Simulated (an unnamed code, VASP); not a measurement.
One calculation of Ta4O, two programs

File INCAR:

```
SYSTEM = Ta4O
PREC = Accurate
ENCUT = 520
EDIFF = 1E-6
ISMEAR = 0
SIGMA = 0.15
LREAL = .FALSE.
LASPH = .TRUE.
NELM = 60
ALGO = Normal
ISIF = 2
LWAVE = .FALSE.
LCHARG = .FALSE.
GGA = PS
NBANDS = 33
```

KPOINTS

```
regular mesh
0
G
  14 14 8
  0 0 0
```

POSCAR

```
Ta4O
1.0
    3.2109380109      0.0000000000      0.0000000000
    0.0000000000      3.2109380109      0.0000000000
    0.0000000000      0.0000000000      7.8926321300
Ta O
4 1
Direct
    0.0000000000      0.0000000000      0.5000000000
    0.5000000000      0.5000000000      0.7827832025
    0.5000000000      0.5000000000      0.2172167975
    0.0000000000      0.0000000000      0.0000000000
    0.5000000000      0.5000000000      0.5000000000
```

Input for the unnamed code:

```yaml
crystal:
  lattice:
    - [3.2109380109, 0.0, 0.0]
    - [0.0, 3.2109380109, 0.0]
    - [0.0, 0.0, 7.89263213]
  atoms:
    - { symbol: Ta, position: [0.0, 0.0, 0.5] }
    - { symbol: Ta, position: [0.5, 0.5, 0.7827832025] }
    - { symbol: Ta, position: [0.5, 0.5, 0.2172167975] }
    - { symbol: Ta, position: [0.0, 0.0, 0.0] }
    - { symbol: O, position: [0.5, 0.5, 0.5] }
basis:
  ecutwfc: 420
kpoints:
  mp_grid: { grid: [14, 14, 8] }
hamiltonian:
  xc: pbesol
scf:
  occupations: { method: gaussian, width: 0.15 }
output:
  forces: true
  stress: true
  eigenvalues: true
```

Change from the starting cell: strain +0.0750 x Voigt [0, 0, 1, 0, 0, 0], atoms carried along.

Alike in both runs: task single point; functional PBEsol; k mesh 14 × 14 × 8; occupations gaussian, width 0.15 eV; no spin polarisation.

|  | VASP | unnamed code |
| --- | --- | --- |
| version | VASP 6.6.1 | unnamed code |
| potentials or method | VASP PAW PBE potentials, release 64 (Ta_pv, O) | scalar-relativistic, plane waves, PAW |
| plane-wave cutoff (eV) | 520 | 420 |
| valence electrons in the cell | 50 | 58 |

|  | VASP | unnamed code | unnamed code less VASP |
| --- | --- | --- | --- |
| gap on the k mesh at the Fermi level (eV) | none | none | - |
| pressure (GPa) | -14.7 | -14.9 | -0.20 |
| traceless stress, the component that is largest in VASP (GPa) | -6.92 | -6.97 | -0.048 |
| rms of the force components (eV/Å) | 0.162 | 0.171 | +0.0090 |

VASP's potentials were made for PBE, not for PBEsol. Atom by atom the forces differ by 0.009 eV/Å (rms over components). A gap of «none» marks a metal or a gap that the smearing closes. With one functional, cell and mesh, what is left measures potentials, basis and numerics. VASP's potentials hold 50 valence electrons a cell and the unnamed code's 58, so a difference there can come from the potentials and not from the codes.

Spin-orbit coupling is off throughout.

Cost of the runs:

- unnamed code: 11 s of wall time on 1 thread of an Intel Xeon 6975P-C (Granite Rapids), started by `dft run input.yaml --threads 1 --pin off --max-ram 2560MiB --backend cpu --events-out ev --progress --plain --runs-dir out`.

Each time is that of a single run on a host shared with other jobs, which can slow it. A run may also have computed things that aren't shown. The unnamed code was a development build.
